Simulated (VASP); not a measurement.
# ZnSe in VASP: notebook

Runs on ZnSe. Level: r2SCAN. Tasks: single point.

Program: VASP 6.6.1. These are calculated values, not measurements. Logs are shortened: lines on timing, memory, paths and dates and some standing lists are left out, and cuts for length are marked.

**1. The cell of the first run**

The cell holds a slab with vacuum, 6 atoms: a = 4.005 Å, b = 5.664 Å, c = 20.005 Å, α = 90.00°, β = 90.00°, γ = 90.00°.

**2. Single point, r2SCAN**

Contents of POSCAR:

```
ZnSe
1.0
    4.0052217771      0.0000000000      0.0000000000
    0.0000000000      5.6642389575      0.0000000000
    0.0000000000      0.0000000000     20.0052000000
Zn Se
3 3
Direct
    0.2500000000      0.1250000000      0.3998954827
    0.7500000000      0.6250000000      0.5000000000
    0.2500000000      0.1250000000      0.6001045173
    0.7500000000      0.8750000000      0.3998954827
    0.2500000000      0.3750000000      0.5000000000
    0.7500000000      0.8750000000      0.6001045173
```

Contents of INCAR.step1:

```
PREC = Accurate
ENCUT = 520
ISMEAR = -1
SIGMA = 0.02
LREAL = F
LASPH = T
NELM = 60
LDIPOL = T
IDIPOL = 3
DIPOL = 0.5 0.5 0.500
NBANDS = 36
GGA = PE
ALGO = Normal
EDIFF = 1E-4
LWAVE = T
LCHARG = F
```

Contents of INCAR.step2:

```
PREC = Accurate
ENCUT = 520
EDIFF = 1E-7
ISMEAR = -1
SIGMA = 0.02
LREAL = F
LASPH = T
NELM = 60
ALGO = Normal
ISIF = 2
LWAVE = F
LCHARG = F
LDIPOL = T
IDIPOL = 3
DIPOL = 0.5 0.5 0.500
METAGGA = R2SCAN
LMIXTAU = T
NBANDS = 36
ISTART = 1
```

Contents of KPOINTS:

```
Automatic mesh
0
Gamma
  8 6 1
```

Potentials or basis: VASP PAW PBE potentials, release 64 (Zn, Se).

On the command line:

```console
cat potpaw_PBE.64/Zn/POTCAR potpaw_PBE.64/Se/POTCAR > POTCAR
cp INCAR.step1 INCAR
mpirun -np 1 vasp_std > vasp.out
cp INCAR.step2 INCAR
mpirun -np 1 vasp_std > vasp.out
```

OUTCAR:

```text
PREC = Accurate
   ENCUT = 520
   EDIFF = 1E-7
   ISMEAR = -1
   LREAL = F
   LASPH = T
   NELM = 60
   ISIF = 2
   METAGGA = R2SCAN
   ISTART = 1

 ion  position               nearest neighbor table
   1  0.250  0.125  0.400-   4 2.45   4 2.45   5 2.45
   2  0.750  0.625  0.500-   5 2.45   5 2.45   6 2.45   4 2.45
   3  0.250  0.125  0.600-   6 2.45   6 2.45   5 2.45
   4  0.750  0.875  0.400-   1 2.45   1 2.45   2 2.45
   5  0.250  0.375  0.500-   2 2.45   2 2.45   3 2.45   1 2.45
   6  0.750  0.875  0.600-   3 2.45   3 2.45   2 2.45

  LATTYP: Found a simple orthorhombic cell.
 ALAT       =     4.0052217771
 B/A-ratio  =     1.4142135624
 C/A-ratio  =     4.9947795936

  Lattice vectors:

 A1 = (   4.0052217771,   0.0000000000,   0.0000000000)
 A2 = (   0.0000000000,   5.6642389575,   0.0000000000)
 A3 = (   0.0000000000,   0.0000000000,  20.0052000000)

Analysis of symmetry for initial positions (statically):
=====================================================================
 Subroutine PRICEL returns:
 Original cell was already a primitive cell.

 Routine SETGRP: Setting up the symmetry group for a
 simple orthorhombic supercell.

 Subroutine GETGRP returns: Found  4 space group operations
 (whereof  2 operations were pure point group operations)
 out of a pool of  8 trial point group operations.

The static configuration has the point symmetry C_1h.
 The point group associated with its full space group is C_2v.

Analysis of symmetry for dynamics (positions and initial velocities):
=====================================================================
 Subroutine PRICEL returns:
 Original cell was already a primitive cell.

 Routine SETGRP: Setting up the symmetry group for a
 simple orthorhombic supercell.

 Subroutine GETGRP returns: Found  4 space group operations
 (whereof  2 operations were pure point group operations)
 out of a pool of  8 trial point group operations.

The dynamic configuration has the point symmetry C_1h.
 The point group associated with its full space group is C_2v.

 Subroutine INISYM returns: Found  4 space group operations
 (whereof  2 operations are pure point group operations),
 and found     1 'primitive' translations

----------------------------------------------------------------------------------------

                                     Primitive cell

  volume of cell :     453.8486

  direct lattice vectors                    reciprocal lattice vectors
     4.005221777  0.000000000  0.000000000     0.249674064  0.000000000  0.000000000
     0.000000000  5.664238958  0.000000000     0.000000000  0.176546224  0.000000000
     0.000000000  0.000000000 20.005200000     0.000000000  0.000000000  0.049987003

  length of vectors
     4.005221777  5.664238958 20.005200000     0.249674064  0.176546224  0.049987003

  position of ions in fractional coordinates (direct lattice)
     0.250000000  0.125000000  0.399895483
     0.750000000  0.625000000  0.500000000
     0.250000000  0.125000000  0.600104517
     0.750000000  0.875000000  0.399895483
     0.250000000  0.375000000  0.500000000
     0.750000000  0.875000000  0.600104517

  ion indices of the primitive-cell ions
   primitive index   ion index
                 1           1
                 2           2
                 3           3
                 4           4
                 5           5
                 6           6

----------------------------------------------------------------------------------------

 KPOINTS: Automatic mesh

Automatic generation of k-mesh.
 Grid dimensions read from file:
 generate k-points for:    8    6    1

 Generating k-lattice:

  Cartesian coordinates                     Fractional coordinates (reciprocal lattice)
     0.031209258  0.000000000  0.000000000     0.125000000  0.000000000  0.000000000
     0.000000000  0.029424371  0.000000000     0.000000000  0.166666667  0.000000000
     0.000000000  0.000000000  0.049987003     0.000000000  0.000000000  1.000000000

  Length of vectors
     0.031209258  0.029424371  0.049987003

  Shift w.r.t. Gamma in fractional coordinates (k-lattice)
     0.000000000  0.000000000  0.000000000

 Subroutine IBZKPT returns following result:
 ===========================================

 Found     20 irreducible k-points:

 Following reciprocal coordinates:
            Coordinates               Weight
  0.000000  0.000000  0.000000      1.000000
  0.125000  0.000000  0.000000      2.000000
  0.250000  0.000000  0.000000      2.000000
  0.375000  0.000000  0.000000      2.000000
  0.500000  0.000000  0.000000      1.000000
  0.000000  0.166667  0.000000      2.000000
[... 12 lines left out ...]
  0.375000  0.500000  0.000000      2.000000
  0.500000  0.500000  0.000000      1.000000
   k-points           NKPTS =     20   k-points in BZ     NKDIM =     20   number of bands    NBANDS=     36
   number of dos      NEDOS =    301   number of ions     NIONS =      6
   total plane-waves  NPLWV = 189000
   dimension x,y,z NGX =    30 NGY =   42 NGZ =  150
   dimension x,y,z NGXF=    60 NGYF=   84 NGZF=  300
   ions per type =               3   3
   NGX,Y,Z   is equivalent  to a cutoff of  12.45, 12.33, 12.47 a.u.
   NGXF,Y,Z  is equivalent  to a cutoff of  24.90, 24.65, 24.93 a.u.
 SYSTEM =  unknown system
   PREC   = accura    normal or accurate (medium, high low for compatibility)
   ISTART =      1    job   : 0-new  1-cont  2-samecut
   ICHARG =      0    charge: 1-file 2-atom 10-const
   ISPIN  =      1    spin polarized calculation?
   LNONCOLLINEAR =      F non collinear calculations
   LSORBIT =      F    spin-orbit coupling
   LASPH  =      T    aspherical Exc in radial PAW
   ENCUT  =  520.0 eV  38.22 Ry    6.18 a.u.   7.45 10.53 37.20*2*pi/ulx,y,z
   NELM   =     60;   NELMIN=  2; NELMDL=  0     # of ELM steps
   EDIFF  = 0.1E-06   stopping-criterion for ELM
   LREAL  =      F    real-space projection
   EDIFFG = 0.1E-05   stopping-criterion for IOM
   NSW    =      0    number of steps for IOM
   IBRION =     -1    ionic relax: 0-MD 1-quasi-New 2-CG
   NFREE  =      0    steps in history (QN), initial steepest desc. (CG)
   ISIF   =      2    stress and relaxation
   ISYM   =      2    0-nonsym 1-usesym 2-fastsym
   POTIM  = 0.5000    time-step for ionic-motion
   TEBEG  =    0.0;   TEEND  =   0.0 temperature during run
   PSTRESS=    0.0 pullay stress
   NELECT =      54.0000    total number of electrons
   NUPDOWN=      -1.0000    fix difference up-down
   EMIN   =  10.00;   EMAX   =-10.00  energy-range for DOS
   EFERMI =   0.00;   METHOD = LEGACY
   ISMEAR =    -1;   SIGMA  =   0.02  broadening in eV -4-tet -1-fermi 0-gaus
   EFERMI_NEDOS =   21; number of points for ismear=-14 and -15
   IALGO  =     38    algorithm
   IMIX   =      4    mixing-type and parameters
     AMIX     =   0.40;   BMIX     =  1.00
     AMIX_MAG =   1.60;   BMIX_MAG =  1.00
  volume/ion in A,a.u.               =      75.64       510.45
  Fermi-wavevector in a.u.,A,eV,Ry     =   0.805197  1.521603  8.821242  0.648343
  Thomas-Fermi vector in A             =   1.913397
   LORBIT       =      0    0 simple, 1 ext, 2 COOP (PROOUT), +10 PAW based schemes
   METAGGA = R2SCAN    functional components
   LHFCALC =     F    Hartree Fock is set to
   AEXX    =    0.0000 exact exchange contribution
   IVDW    =     0    specifies the selected vdW correction
   LEPSILON=     F    determine dielectric tensor
   LRPA    =     F    only Hartree local field effects (RPA)
 non-spin polarized calculation
  energy-cutoff  :      520.00
  volume of cell :      453.85
 maximum number of plane-waves:     12273
 NGX is ok and might be reduce to    30
   NGX = 15   NGY = 21   NGZ = 75

 number of electron      54.0000043 magnetization

 dipolmoment           0.000000      0.000000      0.000000 electrons x Angstroem

 Free energy of the ion-electron system (eV)
  ---------------------------------------------------
  ext. energy  EPLUGINS =         0.00000000
  ---------------------------------------------------
  free energy    TOTEN  =       -72.41376599 eV

  energy without entropy =      -72.41376599  energy(sigma->0) =      -72.41376599

 E-fermi :  -3.0192     XC(G=0):  -3.5479

 val. band max:       -3.4256267015   @ k =   0.0000   0.0000   0.0000
 cond. band min:      -2.0944159587   @ k =   0.0000   0.0000   0.0000
 fundamental gap:      1.3312107427
 Fermi energy:        -3.0192473529

 k-point     1 :       0.0000    0.0000    0.0000
  band No.  band energies     occupation
      1     -16.7958      2.00000
      2     -15.6717      2.00000
      3     -15.6373      2.00000
      4     -10.1877      2.00000
      5     -10.1561      2.00000
      6     -10.1417      2.00000
[... 28 lines left out ...]
     35       2.5673      0.00000
     36       3.4076      0.00000

 k-point     2 :       0.1250    0.0000    0.0000
  band No.  band energies     occupation
      1     -16.7399      2.00000
      2     -15.6275      2.00000
      3     -15.6164      2.00000
      4     -10.1852      2.00000
      5     -10.1632      2.00000
      6     -10.1192      2.00000
[... 28 lines left out ...]
     35       2.5768      0.00000
     36       2.8490      0.00000

 k-point     3 :       0.2500    0.0000    0.0000
  band No.  band energies     occupation
      1     -16.5951      2.00000
      2     -15.5703      2.00000
      3     -15.5166      2.00000
      4     -10.1768      2.00000
      5     -10.1544      2.00000
      6     -10.0996      2.00000
[... 28 lines left out ...]
     35       2.8638      0.00000
     36       3.1269      0.00000
[... 586 lines left out ...]
 k-point    19 :       0.3750    0.5000    0.0000
  band No.  band energies     occupation
      1     -16.3906      2.00000
      2     -15.5599      2.00000
      3     -15.3912      2.00000
      4     -10.1673      2.00000
      5     -10.1271      2.00000
      6     -10.0558      2.00000
[... 28 lines left out ...]
     35       3.6220      0.00000
     36       4.0552      0.00000

 k-point    20 :       0.5000    0.5000    0.0000
  band No.  band energies     occupation
      1     -16.3451      2.00000
      2     -15.5079      2.00000
      3     -15.3427      2.00000
      4     -10.1678      2.00000
      5     -10.1214      2.00000
      6     -10.0347      2.00000
[... 28 lines left out ...]
     35       3.5061      0.00000
     36       3.8767      0.00000

------------------------ aborting loop because EDIFF is reached ----------------------------------------

 vacuum level on the upper side and lower side of the slab       (xc-potential included)        -0.015        -0.015

  FORCE on cell =-STRESS in cart. coord.  units (eV):
  Direction    XX          YY          ZZ          XY          YZ          ZX
  --------------------------------------------------------------------------------------
  -------------------------------------------------------------------------------------
  Total       -2.9066066     -3.2240296      0.1577798      0.0000000      0.0000000      0.0000000
  in kB      -10.2609084    -11.3814756      0.5569947      0.0000000      0.0000000      0.0000000
  external PRESSURE =      -7.0284631 kB  Pullay stress =       0.0000000 kB

 VOLUME and BASIS-vectors are now :
 -----------------------------------------------------------------------------
  energy-cutoff  :      520.00
  volume of cell :      453.85
      direct lattice vectors                 reciprocal lattice vectors
     4.005221777  0.000000000  0.000000000     0.249674064  0.000000000  0.000000000
     0.000000000  5.664238958  0.000000000     0.000000000  0.176546224  0.000000000
     0.000000000  0.000000000 20.005200000     0.000000000  0.000000000  0.049987003

 POSITION                                       TOTAL-FORCE (eV/Angst)
 -----------------------------------------------------------------------------------
      1.00131      0.70803      7.99999        -0.000000     -1.266414      1.011982
      3.00392      3.54015     10.00260         0.000000      0.464143      0.000000
      1.00131      0.70803     12.00521         0.000000     -1.266414     -1.011982
      3.00392      4.95621      7.99999        -0.000000      0.683971     -1.072288
      1.00131      2.12409     10.00260         0.000000      0.700742      0.000000
      3.00392      4.95621     12.00521         0.000000      0.683971      1.072288
 -----------------------------------------------------------------------------------
    total drift:                                0.000000      0.003011     -0.000000

  FREE ENERGIE OF THE ION-ELECTRON SYSTEM (eV)
  ---------------------------------------------------
  free  energy   TOTEN  =       -72.4137659913 eV

  energy  without entropy=      -72.4137659913  energy(sigma->0) =      -72.41376599

 vacuum level on the upper side and lower side of the slab         2.016         2.016
```

Run time: 18 min. Hardware: 1 thread of AMD EPYC 9R45 (Zen 5), shared host; peak memory 0.62 GiB.

Results:

```
Free energy            : -72.4138 eV
Largest force          : 1.621 eV/Å
Band gap on the k mesh : 1.33 eV
```

Forces in eV/Å, atoms in the order of the input:
```
Zn   0.000 -1.266  1.012
Zn   0.000  0.464  0.000
Zn   0.000 -1.266 -1.012
Se   0.000  0.684 -1.072
Se   0.000  0.701  0.000
Se   0.000  0.684  1.072
```

Caveat: the PAW data sets were made with another functional, which shifts forces and pressure a little.

**3. Single point, r2SCAN**

Contents of POSCAR:

```
ZnSe
1.0
    4.0052217771      0.0000000000      0.0000000000
    0.0000000000      5.6642389575      0.0000000000
    0.0000000000      0.0000000000     20.0052000000
Zn Se
3 3
Direct
    0.2500000000      0.0847549943      0.4206822875
    0.7500000000      0.6646812713      0.4999999991
    0.2500000000      0.0847549969      0.5793177141
    0.7500000000      0.8798601147      0.3928673725
    0.2500000000      0.4060885093      0.5000000001
    0.7500000000      0.8798601134      0.6071326266
```

Contents of INCAR.step1:

```
SYSTEM = ZnSe
PREC = Accurate
ENCUT = 520
ISMEAR = -1
SIGMA = 0.02
LREAL = .False.
LASPH = .True.
NELM = 80
LDIPOL = .True.
IDIPOL = 3
DIPOL = 0.5 0.5 0.500
NBANDS = 36
GGA = PE
ALGO = Normal
EDIFF = 1E-4
LWAVE = .True.
LCHARG = .False.
```

Contents of INCAR.step2:

```
SYSTEM = ZnSe
PREC = Accurate
ENCUT = 520
EDIFF = 1E-6
ISMEAR = -1
SIGMA = 0.02
LREAL = .False.
LASPH = .True.
NELM = 80
ALGO = Normal
ISIF = 2
LWAVE = .False.
LCHARG = .True.
LDIPOL = .True.
IDIPOL = 3
DIPOL = 0.5 0.5 0.500
METAGGA = R2SCAN
LMIXTAU = .True.
LELF = .True.
LVHAR = .True.
LVACPOTAV = .True.
NBANDS = 36
ISTART = 1
```

Contents of KPOINTS:

```
regular mesh
0
Gamma
  8 6 1
  0 0 0
```

Potentials or basis: VASP PAW PBE potentials, release 64 (Zn, Se).

On the command line:

```console
cat potpaw_PBE.64/Zn/POTCAR potpaw_PBE.64/Se/POTCAR > POTCAR
cp INCAR.step1 INCAR
mpirun -np 1 vasp_std > vasp.out
cp INCAR.step2 INCAR
mpirun -np 1 vasp_std > vasp.out
```

OUTCAR:

```text
SYSTEM = ZnSe
   PREC = Accurate
   ENCUT = 520
   EDIFF = 1E-6
   ISMEAR = -1
   LREAL = .False.
   LASPH = .True.
   NELM = 80
   ISIF = 2
   METAGGA = R2SCAN
   ISTART = 1

 ion  position               nearest neighbor table
   1  0.250  0.085  0.421-   4 2.38   4 2.38   5 2.41
   2  0.750  0.665  0.500-   4 2.47   6 2.47   5 2.48   5 2.48
   3  0.250  0.085  0.579-   6 2.38   6 2.38   5 2.41
   4  0.750  0.880  0.393-   1 2.38   1 2.38   2 2.47
   5  0.250  0.406  0.500-   1 2.41   3 2.41   2 2.48   2 2.48
   6  0.750  0.880  0.607-   3 2.38   3 2.38   2 2.47

  LATTYP: Found a simple orthorhombic cell.
 ALAT       =     4.0052217771
 B/A-ratio  =     1.4142135624
[... 982 lines left out ...]
  Total       -1.1196935     -0.5855363      0.0638138      0.0000000      0.0000000      0.0000000
  in kB       -3.9527442     -2.0670615      0.2252758      0.0000000      0.0000000      0.0000000
  external PRESSURE =      -1.9315100 kB  Pullay stress =       0.0000000 kB

 VOLUME and BASIS-vectors are now :
 -----------------------------------------------------------------------------
  energy-cutoff  :      520.00
  volume of cell :      453.85
      direct lattice vectors                 reciprocal lattice vectors
     4.005221777  0.000000000  0.000000000     0.249674064  0.000000000  0.000000000
     0.000000000  5.664238958  0.000000000     0.000000000  0.176546224  0.000000000
     0.000000000  0.000000000 20.005200000     0.000000000  0.000000000  0.049987003

 POSITION                                       TOTAL-FORCE (eV/Angst)
 -----------------------------------------------------------------------------------
      1.00131      0.48007      8.41583         0.000000      0.014221      0.003451
      3.00392      3.76491     10.00260         0.000000      0.000478      0.000000
      1.00131      0.48007     11.58937        -0.000000      0.014221     -0.003451
      3.00392      4.98374      7.85939         0.000000     -0.014130     -0.012241
      1.00131      2.30018     10.00260         0.000000     -0.000660      0.000000
      3.00392      4.98374     12.14581         0.000000     -0.014130      0.012241
 -----------------------------------------------------------------------------------
    total drift:                                0.000000      0.008722      0.000045

  FREE ENERGIE OF THE ION-ELECTRON SYSTEM (eV)
  ---------------------------------------------------
  free  energy   TOTEN  =       -73.4355700227 eV

  energy  without entropy=      -73.4355700227  energy(sigma->0) =      -73.43557002

 vacuum level on the upper side and lower side of the slab         2.146         2.146
```

OUTCAR.step1:

```text
SYSTEM = ZnSe
   PREC = Accurate
   ENCUT = 520
   ISMEAR = -1
   LREAL = .False.
   LASPH = .True.
   NELM = 80
[... 1017 lines left out ...]
      1.00131      2.30018     10.00260         0.000000      0.115334      0.000000
      3.00392      4.98374     12.14581         0.000000     -0.145092      0.290637
 -----------------------------------------------------------------------------------
    total drift:                                0.000000     -0.004685      0.000039

  FREE ENERGIE OF THE ION-ELECTRON SYSTEM (eV)
  ---------------------------------------------------
  free  energy   TOTEN  =       -17.1012421812 eV

  energy  without entropy=      -17.1012421812  energy(sigma->0) =      -17.10124218

 vacuum level on the upper side and lower side of the slab         2.155         2.155
```

Run time: 16 min. Hardware: 1 thread of AMD EPYC 9R45 (Zen 5), shared host; peak memory 0.62 GiB.

What came out:

```
Free energy            : -73.4356 eV
Largest force          : 0.019 eV/Å
Band gap on the k mesh : 2.46 eV
```

Forces on the atoms (eV/Å):
```
Zn   0.000  0.014  0.003
Zn   0.000  0.000  0.000
Zn   0.000  0.014 -0.003
Se   0.000 -0.014 -0.012
Se   0.000 -0.001  0.000
Se   0.000 -0.014  0.012
```

Caveat: the PAW data sets were made with another functional, which shifts forces and pressure a little.
